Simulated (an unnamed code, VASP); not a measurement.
# One calculation of As, two programs

```
As
1.0
     1.89325    1.09307    3.53733
    -1.89325    1.09307    3.53733
     0.00000   -2.18614    3.53733
As
2
Direct
  0.22600 0.22600 0.22600
  0.77400 0.77400 0.77400
```

Alike in both runs: task single point; functional PBE0; k mesh 6 × 6 × 6; occupations fermi-dirac, width 0.05 eV; no spin polarisation.

|  | VASP | unnamed code |
| --- | --- | --- |
| version | VASP 6.6.1 | unnamed code |
| potentials or method | VASP PAW PBE potentials, release 64 (As) | unnamed-code PAW |
| plane-wave cutoff (eV) | 520 | 420 |
| valence electrons in the cell | 10 | 30 |

```tsv
	VASP	unnamed code	unnamed code less VASP
gap on the k mesh at the Fermi level (eV)	none	none	-
pressure (GPa)	-1.2	-0.8	+0.36
traceless stress, the component that is largest in VASP (GPa)	0.68	0.65	-0.029
rms of the force components (eV/Å)	0.070	0.071	+0.0013
```

Atom by atom the forces differ by 0.001 eV/Å (rms over components). A gap of «none» marks a metal or a gap that the smearing closes. VASP's potentials hold 10 valence electrons a cell and the unnamed code's 30, so a difference there can come from the potentials and not from the codes.

How long it took:

|  | VASP | unnamed code |
| --- | --- | --- |
| wall time | not given | 16 s |
| run on | 1 core | 2 threads |
| processor | AMD EPYC 9R45 (Zen 5) | AMD EPYC 7R13 (Zen 3) |
| GPUs | none | 1 NVIDIA H100 GPU |
| launch command | `mpirun -np 1 vasp_std > vasp.out` | not recorded |

Each time is that of a single run on a host shared with other jobs, which can slow it. A time includes anything else that the run computed. The unnamed code was a development build.
